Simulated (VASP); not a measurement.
Wanted: the native input for a VASP 6.6.1 run.

* Task: single point
* Functional: LDA
* Potentials or basis: VASP PAW LDA potentials, release 64 (Al, N)
* Cutoff: 600 eV
* k mesh: 1 × 1 × 2, shifted
* Occupations: fermi-dirac, width 0.01 eV
* Spin: no spin polarisation
* Dipole correction: no
* Further INCAR settings: ALGO = Normal; EDIFF = 1e-06; NBANDS = 46

The structure of AlN lies in POSCAR:

```
AlN
1.0
    6.2595139092      0.0000000618      0.0000000000
   -3.1297570081      5.4208980298      0.0000000000
    0.0000000000      0.0000000000      5.0174032950
Al N
8 8
Direct
    0.3335524029      0.1664661886      0.5000247806
    0.3335524029      0.6664661886      0.5000247806
    0.8335524029      0.1664661886      0.5000247806
    0.8335524029      0.6664661886      0.5000247806
    0.1664661886      0.3335524029      0.0000247806
    0.1664661886      0.8335524029      0.0000247806
    0.6664661886      0.3335524029      0.0000247806
    0.6664661886      0.8335524029      0.0000247806
    0.3319615438      0.1680198647      0.8799752194
    0.1680198647      0.3319615438      0.3799752194
    0.3319615438      0.6680198647      0.8799752194
    0.1680198647      0.8319615438      0.3799752194
    0.8319615438      0.1680198647      0.8799752194
    0.6680198647      0.3319615438      0.3799752194
    0.8319615438      0.6680198647      0.8799752194
    0.6680198647      0.8319615438      0.3799752194
```

One way to write it, as run:

INCAR

```
PREC = Accurate ; ENCUT = 600
EDIFF = 1E-6 ; ISMEAR = -1
SIGMA = 0.01 ; LREAL = False
LASPH = True ; NELM = 120
ALGO = Normal ; ISIF = 2
LWAVE = False ; LCHARG = False
NBANDS = 46 ; GGA_COMPAT = False
```

KPOINTS

```
Automatic mesh
0
Gamma
  1 1 2
  0.25 0.25 0.25
```

Potentials or basis: VASP PAW LDA potentials, release 64 (Al, N).

Launch:

```console
$ cat potpaw_LDA.64/Al/POTCAR potpaw_LDA.64/N/POTCAR > POTCAR
$ mpirun -np 1 vasp_std > vasp.out
```

It gave:

| Quantity | Value |
| --- | --- |
| Pressure | -8.1 GPa |
| Largest force | 0.204 eV/Å |
| Band gap on the k mesh | 5.59 eV |

Caveat: the k points lie up to 0.58 Å⁻¹ apart; a shifted mesh leaves out Γ, where band edges can lie.

Wall time 2.6 min on 1 thread of Intel Xeon 8481C, on a shared host, peak memory 0.26 GiB.
